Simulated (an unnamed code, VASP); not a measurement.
## Cd2Si in VASP and in the unnamed code

```
Cd Si
1.0
    -1.91307    1.91307    4.34411
     1.91307   -1.91307    4.34411
     1.91307    1.91307   -4.34411
Cd Si
2 1
Direct
  0.66374 0.66374 0.00000
  0.33626 0.33626 0.00000
  0.00000 0.00000 0.00000
```

Alike in both runs: functional PBE; k mesh 18 × 18 × 18; occupations gaussian, width 0.1 eV; no spin polarisation.

The unnamed code relaxed the structure, and its values are those at the end. VASP's run is a single point on that final structure, the one shown.

|  | VASP | unnamed code |
| --- | --- | --- |
| version | VASP 6.6.1 | unnamed code |
| potentials or method | VASP PAW PBE potentials, release 64 (Cd, Si), cutoff 520 eV | scalar-relativistic, plane waves, PAW |
| valence electrons in the cell | 28 | 44 |

The unnamed code gave:

```
gap on the k mesh at the Fermi level (eV) : none
pressure (GPa)                            : 0.0
rms of the force components (eV/Å)        : 0.004
```

Q: What did VASP give for the same quantities?

A: gap on the k mesh at the Fermi level (eV): none; pressure (GPa): 0.3; rms of the force components (eV/Å): 0.000.

A gap of «none» marks a metal or a gap that the smearing closes. VASP's potentials hold 28 valence electrons a cell and the unnamed code's 44, so a difference there can come from the potentials and not from the codes.

Cost of the runs:

|  | VASP | unnamed code |
| --- | --- | --- |
| wall time | not given | 124 s |
| run on | 1 core | 1 thread |
| processor | Intel Xeon 6975P-C (Granite Rapids) | Intel Xeon 6975P-C (Granite Rapids) |
| launch command | `mpirun -np 1 vasp_std > vasp.out` | `dft run input.yaml --threads 1 --pin off --max-ram 2560MiB --backend cpu --events-out ev --progress --plain --runs-dir out` |

Each run was timed once on a shared host, so it is rough. The unnamed code's time covers its whole relaxation, of 8 steps. The unnamed code was a development build.
